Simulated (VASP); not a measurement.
# Be3ZnSe4 in VASP: notebook, part 2 of 2

VASP 6.6.1. The steps go on from the part before.

### 4 Single point, PBE

This run uses another cell than the first one, of 17.63 Å³/atom.

INCAR

```
PREC = Accurate
ENCUT = 600
EDIFF = 1E-6
ISMEAR = 0
SIGMA = 0.15
LREAL = False
LASPH = True
NELM = 120
ALGO = Normal
ISIF = 2
LWAVE = False
LCHARG = False
GGA = PE
NBANDS = 31
GGA_COMPAT = False
```

KPOINTS

```
regular mesh
0
Gamma
  2 2 2
```

POSCAR

```
Be3ZnSe4
1.0
    5.2052238729      0.0000000000      0.0000000000
    0.0000000000      5.2052238729      0.0000000000
    0.0000000000      0.0000000000      5.2052238729
Be Zn Se
3 1 4
Direct
    0.0000000000      0.5000000000      0.5000000000
    0.5000000000      0.0000000000      0.5000000000
    0.5000000000      0.5000000000      0.0000000000
    0.5000000000      0.5000000000      0.5000000000
    0.0000000000      0.0000000000      0.0000000000
    0.5000000000      0.0000000000      0.0000000000
    0.0000000000      0.5000000000      0.0000000000
    0.0000000000      0.0000000000      0.5000000000
```

Potentials or basis: VASP PAW PBE potentials, release 64 (Be, Zn, Se).

Command:

```bash
> cat potpaw_PBE.64/Be/POTCAR potpaw_PBE.64/Zn/POTCAR potpaw_PBE.64/Se/POTCAR > POTCAR
> mpirun -np 1 vasp_std > vasp.out
```

OUTCAR:

```text
PREC = Accurate
   ENCUT = 600
   EDIFF = 1E-6
   ISMEAR = 0
   LREAL = False
   LASPH = True
   NELM = 120
   ISIF = 2
   GGA = PE

 ion  position               nearest neighbor table
   1  0.000  0.500  0.500-   4 2.60   4 2.60
   2  0.500  0.000  0.500-   4 2.60   4 2.60
   3  0.500  0.500  0.000-   4 2.60   4 2.60
   4  0.500  0.500  0.500-   1 2.60   2 2.60   3 2.60   3 2.60   2 2.60   1 2.60
   5  0.000  0.000  0.000-   6 2.60   7 2.60   8 2.60   8 2.60   7 2.60   6 2.60
   6  0.500  0.000  0.000-   5 2.60   5 2.60
   7  0.000  0.500  0.000-   5 2.60   5 2.60
   8  0.000  0.000  0.500-   5 2.60   5 2.60

  LATTYP: Found a simple cubic cell.
 ALAT       =     5.2052238729

  Lattice vectors:

 A1 = (   5.2052238729,   0.0000000000,   0.0000000000)
 A2 = (   0.0000000000,   5.2052238729,   0.0000000000)
 A3 = (   0.0000000000,   0.0000000000,   5.2052238729)

Analysis of symmetry for initial positions (statically):
=====================================================================
 Subroutine PRICEL returns:
 Original cell was already a primitive cell.

 Routine SETGRP: Setting up the symmetry group for a
 simple cubic supercell.

 Subroutine GETGRP returns: Found 48 space group operations
 (whereof 48 operations were pure point group operations)
 out of a pool of 48 trial point group operations.

The static configuration has the point symmetry O_h .

Analysis of symmetry for dynamics (positions and initial velocities):
=====================================================================
 Subroutine PRICEL returns:
 Original cell was already a primitive cell.

 Routine SETGRP: Setting up the symmetry group for a
 simple cubic supercell.

 Subroutine GETGRP returns: Found 48 space group operations
[... 114 lines left out ...]
     AMIX_MAG =   1.60;   BMIX_MAG =  1.00
  volume/ion in A,a.u.               =      17.63       118.97
  Fermi-wavevector in a.u.,A,eV,Ry     =   1.093248  2.065938 16.261550  1.195190
  Thomas-Fermi vector in A             =   2.229529
   LORBIT       =      0    0 simple, 1 ext, 2 COOP (PROOUT), +10 PAW based schemes
   GGA     = PE    functional components
   LHFCALC =     F    Hartree Fock is set to
   AEXX    =    0.0000 exact exchange contribution
   IVDW    =     0    specifies the selected vdW correction
   LEPSILON=     F    determine dielectric tensor
   LRPA    =     F    only Hartree local field effects (RPA)
 non-spin polarized calculation
 Gauss-broadening in eV      SIGMA  =   0.15
  energy-cutoff  :      600.00
  volume of cell :      141.03
 maximum number of plane-waves:      4729
 NGX is ok and might be reduce to    42

 number of electron      42.0000007 magnetization

 Free energy of the ion-electron system (eV)
  ---------------------------------------------------
  ext. energy  EPLUGINS =         0.00000000
  ---------------------------------------------------
  free energy    TOTEN  =       -24.29539808 eV

  energy without entropy =      -24.27124631  energy(sigma->0) =      -24.28332220

 E-fermi :   4.1547     XC(G=0):  -9.9560

 val. band max:        3.9391618259   @ k =   0.5000   0.5000   0.5000
 cond. band min:       4.1548620682   @ k =   0.0000   0.0000   0.0000
 fundamental gap:      0.2157002423
 Fermi energy:         4.1546670494

 k-point     1 :       0.0000    0.0000    0.0000
  band No.  band energies     occupation
      1     -11.3447      2.00000
      2      -8.3594      2.00000
      3      -8.3594      2.00000
      4      -6.0334      2.00000
      5      -3.0627      2.00000
      6      -3.0627      2.00000
[... 125 lines left out ...]
     30       7.2641      0.00000
     31       7.2641      0.00000

------------------------ aborting loop because EDIFF is reached ----------------------------------------

  FORCE on cell =-STRESS in cart. coord.  units (eV):
  Direction    XX          YY          ZZ          XY          YZ          ZX
  --------------------------------------------------------------------------------------
  -------------------------------------------------------------------------------------
  Total       -0.2183319     -0.2183319     -0.2183319     -0.0000000     -0.0000000      0.0000000
  in kB       -2.4803303     -2.4803303     -2.4803303     -0.0000000     -0.0000000      0.0000000
  external PRESSURE =      -2.4803303 kB  Pullay stress =       0.0000000 kB

 VOLUME and BASIS-vectors are now :
 -----------------------------------------------------------------------------
  energy-cutoff  :      600.00
  volume of cell :      141.03
      direct lattice vectors                 reciprocal lattice vectors
     5.205223873  0.000000000  0.000000000     0.192114696  0.000000000  0.000000000
     0.000000000  5.205223873  0.000000000     0.000000000  0.192114696  0.000000000
     0.000000000  0.000000000  5.205223873     0.000000000  0.000000000  0.192114696

 POSITION                                       TOTAL-FORCE (eV/Angst)
 -----------------------------------------------------------------------------------
      0.00000      2.60261      2.60261         0.000000      0.000000      0.000000
      2.60261      0.00000      2.60261         0.000000      0.000000      0.000000
      2.60261      2.60261      0.00000         0.000000      0.000000      0.000000
      2.60261      2.60261      2.60261         0.000000      0.000000      0.000000
      0.00000      0.00000      0.00000         0.000000      0.000000      0.000000
      2.60261      0.00000      0.00000         0.000000      0.000000      0.000000
      0.00000      2.60261      0.00000         0.000000      0.000000      0.000000
      0.00000      0.00000      2.60261         0.000000      0.000000      0.000000
 -----------------------------------------------------------------------------------
    total drift:                                0.000000      0.000000     -0.000000

  FREE ENERGIE OF THE ION-ELECTRON SYSTEM (eV)
  ---------------------------------------------------
  free  energy   TOTEN  =       -24.2953980842 eV

  energy  without entropy=      -24.2712463070  energy(sigma->0) =      -24.28332220
```

stdout:

```text
POSCAR found type information on POSCAR BeZnSe
 POSCAR found :  3 types and       8 ions
 scaLAPACK will be used
 LDA part: xc-table for (Slater+PW92), standard interpolation
 POSCAR, INCAR and KPOINTS ok, starting setup
 FFT: planning ... GRIDC
 FFT: planning ... GRID_SOFT
 FFT: planning ... GRID
 WAVECAR not read
 entering main loop
```

Wall time 22 s (1 thread of Intel Xeon 8259CL, shared host); peak memory 0.25 GiB.

Results:

```
Free energy            : -24.2954 eV
Pressure               : -0.2 GPa
Band gap on the k mesh : zero (bands 21 and 22 overlap by 0.75 eV)
```

Levels at points of the mesh, in eV from the Fermi level:
```csv
k point,band 19,band 20,band 21,band 22,band 23,band 24
"(0.00, 0.00, 0.00)",-2.95,0.00,0.00,1.63,1.63,1.63
"(0.50, 0.00, 0.00)",-1.74,-0.97,0.26,0.66,0.66,3.38
"(0.50, 0.50, 0.00)",-1.15,-1.04,-0.86,-0.49,2.05,2.05
"(0.50, 0.50, 0.50)",-0.94,-0.94,-0.94,-0.22,2.98,2.98
```

Caveat: the k points lie up to 0.60 Å⁻¹ apart, too coarse for converged energies and pressures of a metal; semilocal functionals underestimate gaps, and a narrow one can read as zero.

### 5 Summary

| cell | gap on the mesh (eV) | pressure (GPa) |
| --- | --- | --- |
| a = 5.096 Å, angles 90.1°, 8 atoms, atomic positions A | none | 0.3 |
| a = 5.100 Å, 8 atoms, atomic positions A | none | 0.0 |
| a = 5.205 Å, 8 atoms, atomic positions B | none | -0.2 |

Alike in all rows: task single point; level PBE; potentials or basis VASP PAW PBE potentials, release 64 (Be, Zn, Se); no spin polarisation; k mesh 2 × 2 × 2; cutoff (eV) 600; smearing gaussian 0.15 eV.

Caveats: all runs use coarse meshes; semilocal functionals underestimate gaps, and a narrow one can read as zero.

Total energies depend on the potentials used, so only differences within one code and one set of settings carry meaning.

The gap in the log of VASP goes by the Fermi energy; the results here count the filled bands.